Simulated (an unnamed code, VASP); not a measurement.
**Se in VASP and in the unnamed code**

File INCAR:

```
PREC = Accurate
ENCUT = 600
EDIFF = 1E-6
ISMEAR = -1
SIGMA = 0.1
LREAL = F
LASPH = T
NELM = 60
ALGO = Normal
ISIF = 3
LWAVE = F
LCHARG = F
IBRION = 2
NSW = 80
EDIFFG = -0.01
```

KPOINTS

```
regular mesh
0
Gamma
  7 7 10
```

The input POSCAR:

```
Se
1.0
    4.9764452362      0.0000000000      0.0000000000
   -2.4882226181      4.3097279951      0.0000000000
    0.0000000000      0.0000000000      3.0505609298
Se
3
Direct
    0.0000000000      0.0000000000      0.0000000000
    0.3333333333      0.6666666667      0.5000000000
    0.6666666667      0.3333333333      0.5000000000
```

Input for the unnamed code:

```yaml
crystal:
  lattice:
    - [4.9764452362, 0.0, 0.0]
    - [-2.4882226181, 4.3097279951, 0.0]
    - [0.0, 0.0, 3.0505609298]
  atoms:
    - { symbol: Se, position: [0.0, 0.0, 0.0] }
    - { symbol: Se, position: [0.3333333333, 0.6666666667, 0.5] }
    - { symbol: Se, position: [0.6666666667, 0.3333333333, 0.5] }
hamiltonian:
  xc: lda
  pseudopotentials:
    kind: paw
    paw:
      Se: "pseudopotentials/Se.paw"
basis:
  ecutwfc: 420
  fft_grid_basis: typed
kpoints:
  mp_grid: { grid: [7, 7, 10], shift: [0, 0, 0] }
magnetization:
  spin_polarized: false
scf:
  occupations: { method: fermi_dirac, width: 0.1 }
relax:
  max_steps: 60
  f_tol: 0.01
  cell: {}
```

Alike in both runs: task relaxation of cell and atoms; functional LDA; k mesh 7 × 7 × 10; occupations fermi-dirac, width 0.1 eV; no spin polarisation.

|  | VASP | unnamed code |
| --- | --- | --- |
| version | VASP 6.6.1 | unnamed code |
| potentials or method | VASP PAW LDA potentials, release 64 (Se) | plane waves (420 eV) with PAW, scalar-relativistic |
| plane-wave cutoff (eV) | 600 | 420 |
| valence electrons in the cell | 18 | 48 |

|  | VASP | unnamed code | unnamed code less VASP |
| --- | --- | --- | --- |
| relaxed volume (Å³/atom) | 19.46 | 19.41 | -0.044 |
| relaxed length of the cell vector where the two differ most in proportion (Å) | 3.109 | 3.105 | -0.0041 |

The unnamed code warns that its potentials were made for another functional, while VASP's fit it. LDA's correlation is that of Perdew and Zunger in VASP and of Perdew and Wang (1992) in the unnamed code. VASP's potentials hold 18 valence electrons a cell and the unnamed code's 48, so a difference there can come from the potentials and not from the codes.

Time and hardware:

- unnamed code: 24 s of wall time on 2 threads of an AMD EPYC 7R43 (Zen 3), started by `dft run input.yaml --threads 2 --pin off --max-ram 5120MiB --backend cpu --events-out ev --progress --plain --runs-dir out`.

Each run was timed once on a host shared with other jobs, which can slow it. The unnamed code's time covers its whole relaxation, of 11 steps. The unnamed code was a development build.
